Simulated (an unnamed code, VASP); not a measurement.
## SiNi in VASP and in the unnamed code

The input POSCAR:

```
SiNi
1.0
    2.9427706600      0.0000000000      0.0000000000
    0.0000000000      3.2803255400      0.0000000000
    0.0000000000      0.0000000000      4.6774467600
Ni Si
2 2
Direct
    0.5000000000      0.5000000000      0.3424955900
    0.0000000000      0.0000000000      0.6575044100
    0.5000000000      0.5000000000      0.8431431600
    0.0000000000      0.0000000000      0.1568568400
```

File INCAR.step1:

```
PREC     = Accurate       # precision mode
ENCUT    = 660            # plane-wave cutoff, eV
ISMEAR   = -1             # smearing method
SIGMA    = 0.05           # smearing width, eV
LREAL    = F              # projectors in reciprocal space
LASPH    = T              # aspherical terms in the spheres
NELM     = 200            # most SCF steps
ISPIN    = 2              # spin polarisation
MAGMOM   = 1 1 0 0        # initial moments
LMAXMIX  = 4              # l up to which the mixer works
LDAU     = T              # DFT+U
LDAUTYPE = 2            
LDAUL    = 2 -1           # shell
LDAUU    = 6 0            # U, eV
LDAUJ    = 0 0          
NBANDS   = 26             # bands
GGA      = PE             # functional
ALGO     = Normal         # electronic algorithm
EDIFF    = 1E-5           # SCF threshold, eV
LWAVE    = T              # write WAVECAR
LCHARG   = F              # write CHGCAR
GGA_COMPAT= F
```

INCAR.step2

```
PREC     = Accurate       # precision mode
ENCUT    = 660            # plane-wave cutoff, eV
EDIFF    = 1E-6           # SCF threshold, eV
ISMEAR   = -1             # smearing method
SIGMA    = 0.05           # smearing width, eV
LREAL    = F              # projectors in reciprocal space
LASPH    = T              # aspherical terms in the spheres
NELM     = 200            # most SCF steps
ALGO     = Normal         # electronic algorithm
ISIF     = 2              # what is computed and relaxed
LWAVE    = F              # write WAVECAR
LCHARG   = T              # write CHGCAR
ISPIN    = 2              # spin polarisation
MAGMOM   = 1 1 0 0        # initial moments
LORBIT   = 11             # projections on sites
LMAXMIX  = 4              # l up to which the mixer works
LDAU     = T              # DFT+U
LDAUTYPE = 2            
LDAUL    = 2 -1           # shell
LDAUU    = 6 0            # U, eV
LDAUJ    = 0 0          
LDAUPRINT= 1            
METAGGA  = R2SCAN         # meta-GGA
LMIXTAU  = T            
LELF     = T              # ELF
LVHAR    = T            
NBANDS   = 26             # bands
ISTART   = 1            
GGA_COMPAT= F
```

The input KPOINTS:

```
Automatic mesh
0
Gamma
  9 8 6
```

Contents of input.yaml:

```yaml
crystal:
  lattice:
    - [2.94277066, 0.0, 0.0]
    - [0.0, 3.28032554, 0.0]
    - [0.0, 0.0, 4.67744676]
  atoms:
    - { symbol: Ni, position: [0.5, 0.5, 0.34249559], spin: 1.0 }
    - { symbol: Ni, position: [0.0, 0.0, 0.65750441], spin: 1.0 }
    - { symbol: Si, position: [0.5, 0.5, 0.84314316] }
    - { symbol: Si, position: [0.0, 0.0, 0.15685684] }
hamiltonian:
  xc: r2scan
  pseudopotentials: { kind: paw }
  hubbard: { sites: [{ species: Ni, l: d, u_eff: 6.0 }] }
magnetization:
  spin_polarized: true
kpoints:
  mp_grid: { grid: [9, 8, 6] }
  band_path:
    path:
      - [[0.0, 0.0, 0.0], [0.5, 0.0, 0.0], [0.5, 0.5, 0.0], [0.0, 0.5, 0.0], [0.0, 0.0, 0.0], [0.0, 0.0, 0.5], [0.5, 0.0, 0.5], [0.5, 0.5, 0.5], [0.0, 0.5, 0.5], [0.0, 0.0, 0.5]]
      - [[0.0, 0.5, 0.0], [0.0, 0.5, 0.5]]
      - [[0.5, 0.0, 0.5], [0.5, 0.0, 0.0]]
      - [[0.5, 0.5, 0.0], [0.5, 0.5, 0.5]]
    npoints: 14
scf:
  occupations: { method: fermi_dirac, width: 0.05 }
  n_extra_bands: 10
output:
  forces: true
  stress: true
  eigenvalues: true
  fatbands: false
  write_density: true
  write_potential: true
  elf: true
  volumetric_format: npy
```

Alike in both runs: functional r2SCAN; k mesh 9 × 8 × 6; occupations fermi-dirac, width 0.05 eV; collinear spin; Hubbard terms Ni d U = 6.0 eV.

```csv
,VASP,unnamed code
version,VASP 6.6.1,unnamed code
potentials or method,"VASP PAW PBE potentials, release 64 (Ni, Si)",unnamed-code PAW
plane-wave cutoff (eV),660,500
valence electrons in the cell,28,44
task,single point,band structure
```

|  | VASP | unnamed code | unnamed code less VASP |
| --- | --- | --- | --- |
| gap on the k mesh at the Fermi level (eV) | none | none | - |
| pressure (GPa) | -9.4 | -0.6 | +8.88 |
| traceless stress, the component that is largest in VASP (GPa) | -1.46 | -0.44 | +1.014 |
| rms of the force components (eV/Å) | 0.147 | 0.041 | -0.1061 |
| net moment per atom (μB) | 0.00 | 0.00 | 0.000 |

VASP's potentials were made for PBE, not for r2SCAN. The programs project onto different local orbitals, so the same U acts differently, and such runs can settle in different states. Atom by atom the forces differ by 0.121 eV/Å (rms over components). A gap of «none» marks a metal or a gap that the smearing closes. VASP's potentials hold 28 valence electrons a cell and the unnamed code's 44, so a difference there can come from the potentials and not from the codes.

Noted on the unnamed code's run: the magnetic or orbital state may not be the lowest.

Run times:

|  | VASP | unnamed code |
| --- | --- | --- |
| wall time | not given | 66 s |
| run on | 1 core | 2 threads |
| processor | virtual AMD Turin | Arm Neoverse V1 |
| launch command | `mpirun -np 1 vasp_std > vasp.out` | `dft run input.yaml --threads 2 --pin off --max-ram 5632MiB --backend cpu --events-out ev --progress --plain --runs-dir out` |

Each run was timed once on a host shared with other jobs, which can slow it. A run may also have computed things that aren't shown. The unnamed code was a development build. These times show the scale of the cost.
